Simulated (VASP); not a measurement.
# Ti (Fm-3m) in VASP: notebook

The runs below take Ti through single point, with PBE.

Everything below comes from runs of VASP 6.6.1. Logs are shortened: lines on timing, memory, paths and dates and some standing lists are left out, and cuts for length are marked.

**1. The cell of the first run**

It takes space group Fm-3m (No. 225, cubic). Conventional cell: a = 4.112 Å, b = 4.112 Å, c = 4.112 Å, α = 90.00°, β = 90.00°, γ = 90.00°. Ti (site symmetry m-3m) has 12 Ti at 2.91 Å within 3.8 Å.

This isn't the form of Ti at room conditions, which is hcp.

**2. Single point, PBE, collinear spin**

Input file INCAR:

```
SYSTEM = Ti
PREC = Accurate
ENCUT = 520
EDIFF = 1E-7
ISMEAR = -1
SIGMA = 0.05
LREAL = .False.
LASPH = .True.
NELM = 150
ALGO = Normal
ISIF = 2
LWAVE = .False.
LCHARG = .False.
ISPIN = 2
MAGMOM = 1
LORBIT = 11
LMAXMIX = 4
GGA = PE
NBANDS = 16
```

Input file KPOINTS:

```
Automatic mesh
0
Gamma
  13 13 13
  0 0 0
```

Input file POSCAR:

```
Ti
1.0
    0.0000000000      2.0558825557      2.0558825557
    2.0558825557      0.0000000000      2.0558825557
    2.0558825557      2.0558825557      0.0000000000
Ti
1
Direct
    0.0000000000      0.0000000000      0.0000000000
```

Potentials or basis: VASP PAW PBE potentials, release 64 (Ti_sv).

Command:

```sh
$ cat potpaw_PBE.64/Ti_sv/POTCAR > POTCAR
$ mpirun -np 1 vasp_std > vasp.out
```

OUTCAR:

```text
SYSTEM = Ti
   PREC = Accurate
   ENCUT = 520
   EDIFF = 1E-7
   ISMEAR = -1
   LREAL = .False.
   LASPH = .True.
   NELM = 150
   ISIF = 2
   ISPIN = 2
   LORBIT = 11
   GGA = PE

 ion  position               nearest neighbor table
   1  0.000  0.000  0.000-

  LATTYP: Found a face centered cubic cell.
 ALAT       =     4.1117651114

  Lattice vectors:

 A1 = (   0.0000000000,   2.0558825557,   2.0558825557)
 A2 = (   2.0558825557,   0.0000000000,   2.0558825557)
 A3 = (   2.0558825557,   2.0558825557,   0.0000000000)

Analysis of symmetry for initial positions (statically):
=====================================================================
 Subroutine PRICEL returns:
 Original cell was already a primitive cell.

 Routine SETGRP: Setting up the symmetry group for a
 face centered cubic supercell.

 Subroutine GETGRP returns: Found 48 space group operations
 (whereof 48 operations were pure point group operations)
 out of a pool of 48 trial point group operations.

The static configuration has the point symmetry O_h .

Analysis of symmetry for dynamics (positions and initial velocities):
=====================================================================
 Subroutine PRICEL returns:
 Original cell was already a primitive cell.

 Routine SETGRP: Setting up the symmetry group for a
 face centered cubic supercell.

 Subroutine GETGRP returns: Found 48 space group operations
 (whereof 48 operations were pure point group operations)
 out of a pool of 48 trial point group operations.

The dynamic configuration has the point symmetry O_h .

Analysis of structural, dynamic, and magnetic symmetry:
=====================================================================
 Subroutine PRICEL returns:
 Original cell was already a primitive cell.

 Routine SETGRP: Setting up the symmetry group for a
 face centered cubic supercell.

 Subroutine GETGRP returns: Found 48 space group operations
 (whereof 48 operations were pure point group operations)
 out of a pool of 48 trial point group operations.

The overall configuration has the point symmetry O_h .

 Subroutine INISYM returns: Found 48 space group operations
 (whereof 48 operations are pure point group operations),
 and found     1 'primitive' translations

----------------------------------------------------------------------------------------

                                     Primitive cell

  volume of cell :      17.3790

  direct lattice vectors                    reciprocal lattice vectors
     0.000000000  2.055882556  2.055882556    -0.243204554  0.243204554  0.243204554
     2.055882556  0.000000000  2.055882556     0.243204554 -0.243204554  0.243204554
     2.055882556  2.055882556  0.000000000     0.243204554  0.243204554 -0.243204554

  length of vectors
     2.907456993  2.907456993  2.907456993     0.421242644  0.421242644  0.421242644

  position of ions in fractional coordinates (direct lattice)
     0.000000000  0.000000000  0.000000000

  ion indices of the primitive-cell ions
   primitive index   ion index
                 1           1

----------------------------------------------------------------------------------------

 KPOINTS: Automatic mesh

Automatic generation of k-mesh.
 Grid dimensions read from file:
 generate k-points for:   13   13   13

 Generating k-lattice:

  Cartesian coordinates                     Fractional coordinates (reciprocal lattice)
    -0.018708043  0.018708043  0.018708043     0.076923077  0.000000000  0.000000000
     0.018708043 -0.018708043  0.018708043     0.000000000  0.076923077  0.000000000
     0.018708043  0.018708043 -0.018708043     0.000000000  0.000000000  0.076923077

  Length of vectors
     0.032403280  0.032403280  0.032403280

  Shift w.r.t. Gamma in fractional coordinates (k-lattice)
     0.000000000  0.000000000  0.000000000

 Subroutine IBZKPT returns following result:
 ===========================================

 Found     84 irreducible k-points:

 Following reciprocal coordinates:
            Coordinates               Weight
  0.000000  0.000000  0.000000      1.000000
  0.076923  0.000000  0.000000      8.000000
  0.153846  0.000000  0.000000      8.000000
  0.230769  0.000000  0.000000      8.000000
  0.307692  0.000000  0.000000      8.000000
  0.384615  0.000000  0.000000      8.000000
[... 16 lines left out ...]
  0.384615  0.153846  0.000000     24.000000
  0.461538  0.153846  0.000000     24.000000
 [... further k-points ...]
   k-points           NKPTS =     84   k-points in BZ     NKDIM =     84   number of bands    NBANDS=     16
   number of dos      NEDOS =    301   number of ions     NIONS =      1
   total plane-waves  NPLWV =  13824
   dimension x,y,z NGX =    24 NGY =   24 NGZ =   24
   dimension x,y,z NGXF=    48 NGYF=   48 NGZF=   48
   ions per type =               1
   NGX,Y,Z   is equivalent  to a cutoff of  13.72, 13.72, 13.72 a.u.
   NGXF,Y,Z  is equivalent  to a cutoff of  27.45, 27.45, 27.45 a.u.
 SYSTEM =  Ti
   PREC   = accura    normal or accurate (medium, high low for compatibility)
   ISTART =      0    job   : 0-new  1-cont  2-samecut
   ICHARG =      2    charge: 1-file 2-atom 10-const
   ISPIN  =      2    spin polarized calculation?
   LNONCOLLINEAR =      F non collinear calculations
   LSORBIT =      F    spin-orbit coupling
   LASPH  =      T    aspherical Exc in radial PAW
   ENCUT  =  520.0 eV  38.22 Ry    6.18 a.u.   5.41  5.41  5.41*2*pi/ulx,y,z
   NELM   =    150;   NELMIN=  2; NELMDL= -5     # of ELM steps
   EDIFF  = 0.1E-06   stopping-criterion for ELM
   LREAL  =      F    real-space projection
   EDIFFG = 0.1E-05   stopping-criterion for IOM
   NSW    =      0    number of steps for IOM
   IBRION =     -1    ionic relax: 0-MD 1-quasi-New 2-CG
   NFREE  =      0    steps in history (QN), initial steepest desc. (CG)
   ISIF   =      2    stress and relaxation
   ISYM   =      2    0-nonsym 1-usesym 2-fastsym
   POTIM  = 0.5000    time-step for ionic-motion
   TEBEG  =    0.0;   TEEND  =   0.0 temperature during run
   PSTRESS=    0.0 pullay stress
   NELECT =      12.0000    total number of electrons
   NUPDOWN=      -1.0000    fix difference up-down
   EMIN   =  10.00;   EMAX   =-10.00  energy-range for DOS
   EFERMI =   0.00;   METHOD = LEGACY
   ISMEAR =    -1;   SIGMA  =   0.05  broadening in eV -4-tet -1-fermi 0-gaus
   EFERMI_NEDOS =   21; number of points for ismear=-14 and -15
   IALGO  =     38    algorithm
   IMIX   =      4    mixing-type and parameters
     AMIX     =   0.40;   BMIX     =  1.00
     AMIX_MAG =   1.60;   BMIX_MAG =  1.00
  volume/ion in A,a.u.               =      17.38       117.28
  Fermi-wavevector in a.u.,A,eV,Ry     =   1.446973  2.734382 28.486918  2.093729
  Thomas-Fermi vector in A             =   2.564980
   LORBIT       =     11    0 simple, 1 ext, 2 COOP (PROOUT), +10 PAW based schemes
   GGA     = PE    functional components
   LHFCALC =     F    Hartree Fock is set to
   AEXX    =    0.0000 exact exchange contribution
   IVDW    =     0    specifies the selected vdW correction
   LEPSILON=     F    determine dielectric tensor
   LRPA    =     F    only Hartree local field effects (RPA)
 spin polarized calculation
  energy-cutoff  :      520.00
  volume of cell :       17.38
 maximum number of plane-waves:       487
 NGX is ok and might be reduce to    24

 number of electron      12.0000002 magnetization       0.0003354

 number of electron      12.0000002 magnetization      -0.0000376

 Free energy of the ion-electron system (eV)
  ---------------------------------------------------
  ext. energy  EPLUGINS =         0.00000000
  ---------------------------------------------------
  free energy    TOTEN  =        -7.78614396 eV

  energy without entropy =       -7.77337190  energy(sigma->0) =       -7.77975793

 E-fermi :   8.2073     XC(G=0): -11.4955

 val. band max:        8.2024299796   @ k =  -0.1538   0.1538   0.0000
 cond. band min:       8.2761009750   @ k =  -0.3846   0.3846   0.1538
 fundamental gap:      0.0736709954
 Fermi energy:         8.2073259555

 spin component 1

 k-point     1 :       0.0000    0.0000    0.0000
  band No.  band energies     occupation
      1     -48.4950      1.00000
      2     -24.3552      1.00000
      3     -24.3552      1.00000
      4     -24.3552      1.00000
      5       2.1190      1.00000
      6       9.0900      0.00000
[... 8 lines left out ...]
     15      31.7161      0.00000
     16      32.8577      0.00000
[... 419 lines left out ...]
 k-point    24 :       0.4615    0.1538    0.0000
  band No.  band energies     occupation
      1     -48.3705      1.00000
      2     -24.9356      1.00000
      3     -24.5136      1.00000
      4     -24.4749      1.00000
      5       5.9501      1.00000
      6       7.7803      0.99980
[... 8 lines left out ...]
     15      32.4687      0.00000
     16      32.6414      0.00000

 [... further k-points ...]

 spin component 2

 k-point     1 :       0.0000    0.0000    0.0000
  band No.  band energies     occupation
      1     -48.4950      1.00000
      2     -24.3552      1.00000
      3     -24.3552      1.00000
      4     -24.3552      1.00000
      5       2.1190      1.00000
      6       9.0899      0.00000
[... 8 lines left out ...]
     15      31.7161      0.00000
     16      32.8576      0.00000
[... 419 lines left out ...]
 k-point    24 :       0.4615    0.1538    0.0000
  band No.  band energies     occupation
      1     -48.3705      1.00000
      2     -24.9356      1.00000
      3     -24.5136      1.00000
      4     -24.4749      1.00000
      5       5.9500      1.00000
      6       7.7803      0.99980
[... 8 lines left out ...]
     15      32.4687      0.00000
     16      32.6414      0.00000

 [... further k-points ...]

------------------------ aborting loop because EDIFF is reached ----------------------------------------

  FORCE on cell =-STRESS in cart. coord.  units (eV):
  Direction    XX          YY          ZZ          XY          YZ          ZX
  --------------------------------------------------------------------------------------
  -------------------------------------------------------------------------------------
  Total       -0.0315421     -0.0315421     -0.0315421      0.0000000      0.0000000     -0.0000000
  in kB       -2.9078831     -2.9078831     -2.9078831      0.0000000      0.0000000     -0.0000000
  external PRESSURE =      -2.9078831 kB  Pullay stress =       0.0000000 kB

 VOLUME and BASIS-vectors are now :
 -----------------------------------------------------------------------------
  energy-cutoff  :      520.00
  volume of cell :       17.38
      direct lattice vectors                 reciprocal lattice vectors
     0.000000000  2.055882556  2.055882556    -0.243204554  0.243204554  0.243204554
     2.055882556  0.000000000  2.055882556     0.243204554 -0.243204554  0.243204554
     2.055882556  2.055882556  0.000000000     0.243204554  0.243204554 -0.243204554

 POSITION                                       TOTAL-FORCE (eV/Angst)
 -----------------------------------------------------------------------------------
      0.00000      0.00000      0.00000         0.000000      0.000000      0.000000
 -----------------------------------------------------------------------------------
    total drift:                               -0.000000      0.000000     -0.000000

  FREE ENERGIE OF THE ION-ELECTRON SYSTEM (eV)
  ---------------------------------------------------
  free  energy   TOTEN  =        -7.7861439586 eV

  energy  without entropy=       -7.7733718968  energy(sigma->0) =       -7.77975793

 total charge

# of ion       s       p       d       tot
------------------------------------------
    1        2.246   6.118   1.890  10.255

 magnetization (x)

# of ion       s       p       d       tot
------------------------------------------
    1       -0.000  -0.000  -0.000  -0.000
```

Wall time 59 s (1 thread of Intel Xeon Platinum 8259CL at 2.50GHz (Skylake/Cascade Lake), shared host); peak memory 0.17 GiB.

Results:

```yaml
Free_energy: -7.7861 eV
Pressure: -0.3 GPa
Band_gap_on_the_k_mesh: zero (filled and empty bands overlap)
Net_moment: 0.00 μB per cell
Valence_electrons_inside_the_program's_atomic_spheres: Ti 10.26
```

**3. Single point, PBE, collinear spin (15.99 Å³/atom)**

This run uses another cell than the first one, of 15.99 Å³/atom.

Input file INCAR:

```
PREC = Accurate ; ENCUT = 520
EDIFF = 1E-6 ; ISMEAR = -1
SIGMA = 0.05 ; LREAL = F
LASPH = T ; NELM = 150
ALGO = Normal ; ISIF = 2
LWAVE = F ; LCHARG = F
ISPIN = 2 ; MAGMOM = 1
LORBIT = 11 ; LMAXMIX = 4
GGA = PE ; NBANDS = 16
```

Input file KPOINTS:

```
regular mesh
0
Gamma
  15 15 15
```

Input file POSCAR:

```
Ti
1.0
    0.0000000000      1.9995284017      1.9995284017
    1.9995284017      0.0000000000      1.9995284017
    1.9995284017      1.9995284017      0.0000000000
Ti
1
Direct
    0.0000000000      0.0000000000      0.0000000000
```

Potentials or basis: VASP PAW PBE potentials, release 64 (Ti_sv).

Command:

```sh
$ cat potpaw_PBE.64/Ti_sv/POTCAR > POTCAR
$ mpirun -np 1 vasp_std > vasp.out
```

Run time: 59 s. Hardware: 1 thread of Intel Xeon Platinum 8259CL at 2.50GHz (Skylake/Cascade Lake), shared host; peak memory 0.17 GiB.

Results (log left out):

* Free energy: -7.7444 eV
* Pressure: 10.1 GPa
* Band gap on the k mesh: zero (filled and empty bands overlap)
* Net moment: 0.00 μB per cell
* Valence electrons inside the program's atomic spheres: Ti 10.36

Levels at points of the mesh, in eV from the Fermi level:
Spin up:
| k point | band 2 | band 3 | band 4 | band 5 | band 6 | band 7 | band 8 | band 9 | band 10 | band 11 |
| --- | --- | --- | --- | --- | --- | --- | --- | --- | --- | --- |
| (0.00, 0.00, 0.00) | -32.33 | -32.33 | -32.33 | -6.29 | 0.91 | 0.91 | 0.91 | 2.74 | 2.74 | 15.70 |
Spin down:
```tsv
k point	band 3	band 4	band 5	band 6	band 7	band 8	band 9	band 10
(0.00, 0.00, 0.00)	-32.33	-32.33	-6.29	0.92	0.92	0.92	2.74	2.74
```

Caveat: the cell stands under pressure.

The gap in the log of VASP goes by the Fermi energy; the results here count the filled bands.